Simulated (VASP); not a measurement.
## ZrO2: single point with PBE

The system is ZrO2.

```xyz
3
Lattice="0.0000 2.5579 2.5579 2.5579 0.0000 2.5579 2.5579 2.5579 0.0000" Properties=species:S:1:pos:R:3 pbc="T T T"
Zr    0.0000    0.0000    0.0000
O     1.2790    1.2790    1.2790
O     3.8369    3.8369    3.8369
```

```yaml
Program: VASP 6.6.1
Task: single point
Functional: PBE
Potentials_or_basis: VASP PAW PBE potentials, release 64 (Zr_sv, O)
Cutoff: 600 eV
k_mesh: 8 × 8 × 8
Occupations: gaussian, width 0.02 eV
Spin: no spin polarisation
```

| Quantity | Value |
| --- | --- |
| Pressure | 0.1 GPa |
| Band gap on the k mesh | 3.31 eV (least direct gap 3.74 eV) |

Levels at points of the mesh, in eV from the valence-band top:
```tsv
k point	band 9	band 10	band 11	band 12	band 13	band 14	band 15	band 16
(0.00, 0.00, 0.00)	-5.14	-0.53	-0.53	-0.53	3.31	3.31	6.47	9.18
(0.50, 0.00, 0.00)	-2.50	-2.46	-1.63	-1.63	3.93	3.93	5.95	8.30
(0.50, 0.50, 0.00)	-3.12	-1.49	-1.49	0.00	3.74	4.66	5.69	7.15
```

Run time: 25 s on 1 thread of Intel(R) Xeon(R) Platinum 8259CL CPU @ 2.50GHz (Skylake/Cascade Lake) (shared host), peak memory 0.18 GiB.

A k mesh can miss the band edges.
